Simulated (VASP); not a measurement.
# Ge2As (Immm) in VASP: further runs

Runs on Ge2As. Level: PBE. Tasks: single point.

Program: VASP 6.6.1. These are calculated values, not measurements. Logs are shortened: lines on timing, memory, paths and dates and some standing lists are left out, and cuts for length are marked.

## 1. The cell of the first run

The structure is orthorhombic, space group Immm (No. 71). Conventional cell: a = 4.900 Å, b = 4.909 Å, c = 5.731 Å, α = 90.00°, β = 90.00°, γ = 90.00°. Ge (site symmetry mm2) has 4 As at 2.84 Å and 6 Ge at 2.86 to 3.47 Å within 3.7 Å. As (site symmetry mmm) has 8 Ge at 2.84 Å within 3.7 Å.

The cell was generated, and may not be a known phase.

## 2. Single point, PBE

The input, INCAR:

```
SYSTEM = Ge2As
PREC = Accurate
ENCUT = 500
EDIFF = 1E-6
ISMEAR = 0
SIGMA = 0.2
LREAL = .False.
LASPH = .True.
NELM = 120
ALGO = Normal
ISIF = 2
LWAVE = .False.
LCHARG = .True.
GGA = PE
LELF = .True.
LVHAR = .True.
NBANDS = 24
GGA_COMPAT = .False.
```

The input, KPOINTS:

```
Automatic mesh
0
Gamma
  6 6 6
  0 0 0
```

The input, POSCAR:

```
Ge2As
1.0
   -2.4502137982      2.8657125164      2.4544686761
    2.4502137982     -2.8657125164      2.4544686761
    2.4502137982      2.8657125164     -2.4544686761
Ge As
2 1
Direct
    0.2496413540      0.5000000000      0.7496413540
    0.7503586460      0.5000000000      0.2503586460
    0.5000000000      0.0000000000      0.5000000000
```

Potentials or basis: VASP PAW PBE potentials, release 64 (Ge_d, As).

Launch:

```console
$ cat potpaw_PBE.64/Ge_d/POTCAR potpaw_PBE.64/As/POTCAR > POTCAR
$ mpirun -np 1 vasp_std > vasp.out
```

OUTCAR:

```text
SYSTEM = Ge2As
   PREC = Accurate
   ENCUT = 500
   EDIFF = 1E-6
   ISMEAR = 0
   LREAL = .False.
   LASPH = .True.
   NELM = 120
   ISIF = 2
   GGA = PE

 ion  position               nearest neighbor table
   1  0.250  0.500  0.750-   3 2.84   3 2.84   3 2.84   3 2.84   2 2.86   2 2.87
   2  0.750  0.500  0.250-   3 2.84   3 2.84   3 2.84   3 2.84   1 2.86   1 2.87
   3  0.500  0.000  0.500-   2 2.84   1 2.84   2 2.84   1 2.84   1 2.84   2 2.84   1 2.84   2 2.84

  LATTYP: Found a body centered orthorhombic cell.
 ALAT       =     4.9004275964
 B/A-ratio  =     1.0017365333
 C/A-ratio  =     1.1695765155

  Lattice vectors:

 A1 = (  -2.4502137982,  -2.8657125164,   2.4544686761)
 A2 = (   2.4502137982,  -2.8657125164,  -2.4544686761)
 A3 = (   2.4502137982,   2.8657125164,   2.4544686761)

Analysis of symmetry for initial positions (statically):
=====================================================================
 Subroutine PRICEL returns:
 Original cell was already a primitive cell.

 Routine SETGRP: Setting up the symmetry group for a
 body centered orthorhombic supercell.

 Subroutine GETGRP returns: Found  8 space group operations
 (whereof  8 operations were pure point group operations)
 out of a pool of  8 trial point group operations.

The static configuration has the point symmetry D_2h.

Analysis of symmetry for dynamics (positions and initial velocities):
=====================================================================
 Subroutine PRICEL returns:
 Original cell was already a primitive cell.

 Routine SETGRP: Setting up the symmetry group for a
 body centered orthorhombic supercell.

 Subroutine GETGRP returns: Found  8 space group operations
 (whereof  8 operations were pure point group operations)
 out of a pool of  8 trial point group operations.

The dynamic configuration has the point symmetry D_2h.

 Subroutine INISYM returns: Found  8 space group operations
 (whereof  8 operations are pure point group operations),
 and found     1 'primitive' translations

----------------------------------------------------------------------------------------

                                     Primitive cell

  volume of cell :      68.9373

  direct lattice vectors                    reciprocal lattice vectors
    -2.450213798  2.865712516  2.454468676     0.000000000  0.174476678  0.203710076
[... 80 lines left out ...]
   ISTART =      0    job   : 0-new  1-cont  2-samecut
   ICHARG =      2    charge: 1-file 2-atom 10-const
   ISPIN  =      1    spin polarized calculation?
   LNONCOLLINEAR =      F non collinear calculations
   LSORBIT =      F    spin-orbit coupling
   LASPH  =      T    aspherical Exc in radial PAW
   ENCUT  =  500.0 eV  36.75 Ry    6.06 a.u.   8.20  8.20  8.20*2*pi/ulx,y,z
   NELM   =    120;   NELMIN=  2; NELMDL= -5     # of ELM steps
   EDIFF  = 0.1E-05   stopping-criterion for ELM
   LREAL  =      F    real-space projection
   EDIFFG = 0.1E-04   stopping-criterion for IOM
   NSW    =      0    number of steps for IOM
   IBRION =     -1    ionic relax: 0-MD 1-quasi-New 2-CG
   NFREE  =      0    steps in history (QN), initial steepest desc. (CG)
   ISIF   =      2    stress and relaxation
   ISYM   =      2    0-nonsym 1-usesym 2-fastsym
   POTIM  = 0.5000    time-step for ionic-motion
   TEBEG  =    0.0;   TEEND  =   0.0 temperature during run
   PSTRESS=    0.0 pullay stress
   NELECT =      33.0000    total number of electrons
   NUPDOWN=      -1.0000    fix difference up-down
   EMIN   =  10.00;   EMAX   =-10.00  energy-range for DOS
   EFERMI =   0.00;   METHOD = LEGACY
   ISMEAR =     0;   SIGMA  =   0.20  broadening in eV -4-tet -1-fermi 0-gaus
   EFERMI_NEDOS =   21; number of points for ismear=-14 and -15
   IALGO  =     38    algorithm
   IMIX   =      4    mixing-type and parameters
     AMIX     =   0.40;   BMIX     =  1.00
     AMIX_MAG =   1.60;   BMIX_MAG =  1.00
  volume/ion in A,a.u.               =      22.98       155.07
  Fermi-wavevector in a.u.,A,eV,Ry     =   1.280643  2.420065 22.314191  1.640047
  Thomas-Fermi vector in A             =   2.413059
   LORBIT       =      0    0 simple, 1 ext, 2 COOP (PROOUT), +10 PAW based schemes
   GGA     = PE    functional components
   LHFCALC =     F    Hartree Fock is set to
   AEXX    =    0.0000 exact exchange contribution
   IVDW    =     0    specifies the selected vdW correction
   LEPSILON=     F    determine dielectric tensor
   LRPA    =     F    only Hartree local field effects (RPA)
 non-spin polarized calculation
 Gauss-broadening in eV      SIGMA  =   0.20
  energy-cutoff  :      500.00
  volume of cell :       68.94
 maximum number of plane-waves:      1772
 NGX is ok and might be reduce to    36

 number of electron      33.0000015 magnetization

 Free energy of the ion-electron system (eV)
  ---------------------------------------------------
  ext. energy  EPLUGINS =         0.00000000
  ---------------------------------------------------
  free energy    TOTEN  =       -12.61891017 eV

  energy without entropy =      -12.58385641  energy(sigma->0) =      -12.60138329

 E-fermi :   5.0078     XC(G=0):  -9.9728

 val. band max:        4.9920849088   @ k =  -0.1667   0.3333  -0.0000
 cond. band min:       5.0458728158   @ k =   0.1667  -0.1667   0.1667
 fundamental gap:      0.0537879071
 Fermi energy:         5.0078228268

 k-point     1 :       0.0000    0.0000    0.0000
  band No.  band energies     occupation
      1     -19.9785      2.00000
      2     -19.9399      2.00000
      3     -19.9380      2.00000
      4     -19.9377      2.00000
      5     -19.9302      2.00000
      6     -19.9199      2.00000
[... 637 lines left out ...]
     23      11.8467      0.00000
     24      13.7622      0.00000

 [... further k-points ...]
[... 5 lines left out ...]
  --------------------------------------------------------------------------------------
  -------------------------------------------------------------------------------------
  Total        0.0202359      0.1079505      0.0005091      0.0000000      0.0000000     -0.0000000
  in kB        0.4703033      2.5088876      0.0118316      0.0000000      0.0000000     -0.0000000
  external PRESSURE =       0.9970075 kB  Pullay stress =       0.0000000 kB

 VOLUME and BASIS-vectors are now :
 -----------------------------------------------------------------------------
  energy-cutoff  :      500.00
  volume of cell :       68.94
      direct lattice vectors                 reciprocal lattice vectors
    -2.450213798  2.865712516  2.454468676     0.000000000  0.174476678  0.203710076
     2.450213798 -2.865712516  2.454468676     0.204063825  0.000000000  0.203710076
     2.450213798  2.865712516 -2.454468676     0.204063825  0.174476678  0.000000000

 POSITION                                       TOTAL-FORCE (eV/Angst)
 -----------------------------------------------------------------------------------
      2.45021      1.43080      0.00000         0.000000      0.003118     -0.000000
      0.00000      1.43491      2.45447        -0.000000     -0.003118      0.000000
      0.00000      2.86571      0.00000         0.000000      0.000000      0.000000
 -----------------------------------------------------------------------------------
    total drift:                               -0.000000     -0.000000      0.000000

  FREE ENERGIE OF THE ION-ELECTRON SYSTEM (eV)
  ---------------------------------------------------
  free  energy   TOTEN  =       -12.6189101663 eV

  energy  without entropy=      -12.5838564096  energy(sigma->0) =      -12.60138329
```

Wall time 52 s (1 thread of Intel Xeon 8481C, shared host); peak memory 0.23 GiB.

Results:

```
Free energy            : -12.6189 eV
Pressure               : 0.1 GPa
Largest force          : 0.003 eV/Å
Band gap on the k mesh : zero (an odd number of electrons rules out a gap without spin polarisation)
```

Forces in eV/Å, atoms in the order of the input:
```
Ge   0.000  0.003  0.000
Ge   0.000 -0.003  0.000
As   0.000  0.000  0.000
```

Stress tensor (GPa, compression positive):
```
0.05 0.00 0.00
0.00 0.25 0.00
0.00 0.00 0.00
```

Caveat: an odd number of electrons without spin polarisation forces a metal; a magnetic or distorted state may lie lower.

## 3. Single point, PBE

This run uses another cell than the first one, of 19.89 Å³/atom.

The input, INCAR:

```
PREC     = Accurate       # precision mode
ENCUT    = 500            # plane-wave cutoff, eV
EDIFF    = 1E-6           # SCF threshold, eV
ISMEAR   = 0              # smearing method
SIGMA    = 0.2            # smearing width, eV
LREAL    = F              # projectors in reciprocal space
LASPH    = T              # aspherical terms in the spheres
NELM     = 120            # most SCF steps
ALGO     = Normal         # electronic algorithm
ISIF     = 2              # what is computed and relaxed
LWAVE    = F              # write WAVECAR
LCHARG   = F              # write CHGCAR
GGA      = PE             # functional
NBANDS   = 24             # bands
GGA_COMPAT= F
```

The input, KPOINTS:

```
Automatic mesh
0
Gamma
  6 6 6
```

The input, POSCAR:

```
Ge2As
1.0
   -1.8914959761      1.9019504114      4.1468245469
    1.8914959761     -1.9019504114      4.1468245469
    1.8914959761      1.9019504114     -4.1468245469
Ge As
2 1
Direct
    0.8353149074      0.8353149074      0.0000000000
    0.1646850926      0.1646850926      0.0000000000
    0.5000000000      0.5000000000      0.0000000000
```

Potentials or basis: VASP PAW PBE potentials, release 64 (Ge_d, As).

Launch:

```console
$ cat potpaw_PBE.64/Ge_d/POTCAR potpaw_PBE.64/As/POTCAR > POTCAR
$ mpirun -np 1 vasp_std > vasp.out
```

OUTCAR:

```text
PREC = Accurate
   ENCUT = 500
   EDIFF = 1E-6
   ISMEAR = 0
   LREAL = F
   LASPH = T
   NELM = 120
   ISIF = 2
   GGA = PE

 ion  position               nearest neighbor table
   1  0.835  0.835  0.000-   2 2.73   3 2.78
   2  0.165  0.165  0.000-   1 2.73   3 2.78
   3  0.500  0.500  0.000-   1 2.78   2 2.78

  LATTYP: Found a body centered orthorhombic cell.
 ALAT       =     3.7829919522
 B/A-ratio  =     1.0055270725
 C/A-ratio  =     2.1923517678

  Lattice vectors:

 A1 = (  -1.8914959761,   1.9019504114,   4.1468245469)
 A2 = (   1.8914959761,  -1.9019504114,   4.1468245469)
 A3 = (   1.8914959761,   1.9019504114,  -4.1468245469)

Analysis of symmetry for initial positions (statically):
=====================================================================
 Subroutine PRICEL returns:
 Original cell was already a primitive cell.

 Routine SETGRP: Setting up the symmetry group for a
 body centered orthorhombic supercell.

 Subroutine GETGRP returns: Found  8 space group operations
[... 157 lines left out ...]
 number of electron      32.9999990 magnetization

 Free energy of the ion-electron system (eV)
  ---------------------------------------------------
  ext. energy  EPLUGINS =         0.00000000
  ---------------------------------------------------
  free energy    TOTEN  =       -12.66606812 eV

  energy without entropy =      -12.63669141  energy(sigma->0) =      -12.65137977

 E-fermi :   6.1422     XC(G=0): -10.8423

 val. band max:        6.1264685308   @ k =   0.5000  -0.3333   0.1667
 cond. band min:       6.1585922163   @ k =   0.5000  -0.3333   0.3333
 fundamental gap:      0.0321236855
 Fermi energy:         6.1422121512

 k-point     1 :       0.0000    0.0000    0.0000
  band No.  band energies     occupation
      1     -18.6942      2.00000
      2     -18.6776      2.00000
      3     -18.6647      2.00000
      4     -18.6473      2.00000
      5     -18.6469      2.00000
      6     -18.6396      2.00000
[... 637 lines left out ...]
     23      16.9179      0.00000
     24      16.9874      0.00000

 [... further k-points ...]
[... 5 lines left out ...]
  --------------------------------------------------------------------------------------
  -------------------------------------------------------------------------------------
  Total        0.1472735     -0.0021033      0.0800922     -0.0000000      0.0000000      0.0000000
  in kB        3.9541662     -0.0564726      2.1504076     -0.0000000      0.0000000      0.0000000
  external PRESSURE =       2.0160337 kB  Pullay stress =       0.0000000 kB

 VOLUME and BASIS-vectors are now :
 -----------------------------------------------------------------------------
  energy-cutoff  :      500.00
  volume of cell :       59.67
      direct lattice vectors                 reciprocal lattice vectors
    -1.891495976  1.901950411  4.146824547     0.000000000  0.262888032  0.120574187
     1.891495976 -1.901950411  4.146824547     0.264341033  0.000000000  0.120574187
     1.891495976  1.901950411 -4.146824547     0.264341033  0.262888032  0.000000000

 POSITION                                       TOTAL-FORCE (eV/Angst)
 -----------------------------------------------------------------------------------
      0.00000      0.00000      6.92781        -0.000000     -0.000000      0.000644
      0.00000      0.00000      1.36584         0.000000      0.000000     -0.000644
      0.00000      0.00000      4.14682         0.000000     -0.000000      0.000000
 -----------------------------------------------------------------------------------
    total drift:                               -0.000000     -0.000000      0.000000

  FREE ENERGIE OF THE ION-ELECTRON SYSTEM (eV)
  ---------------------------------------------------
  free  energy   TOTEN  =       -12.6660681185 eV

  energy  without entropy=      -12.6366914116  energy(sigma->0) =      -12.65137977
```

Wall time 54 s (1 thread of Intel Xeon 8481C, shared host); peak memory 0.23 GiB.

What came out:

| Item | Value |
| --- | --- |
| Free energy | -12.6661 eV |
| Pressure | 0.2 GPa |
| Band gap on the k mesh | zero (an odd number of electrons rules out a gap without spin polarisation) |

Stress tensor (GPa, compression positive):
```
 0.40  0.00  0.00
 0.00 -0.01  0.00
 0.00  0.00  0.22
```

Caveat: an odd number of electrons without spin polarisation forces a metal; a magnetic or distorted state may lie lower.

The gap in the log of VASP goes by the Fermi energy; the results here count the filled bands.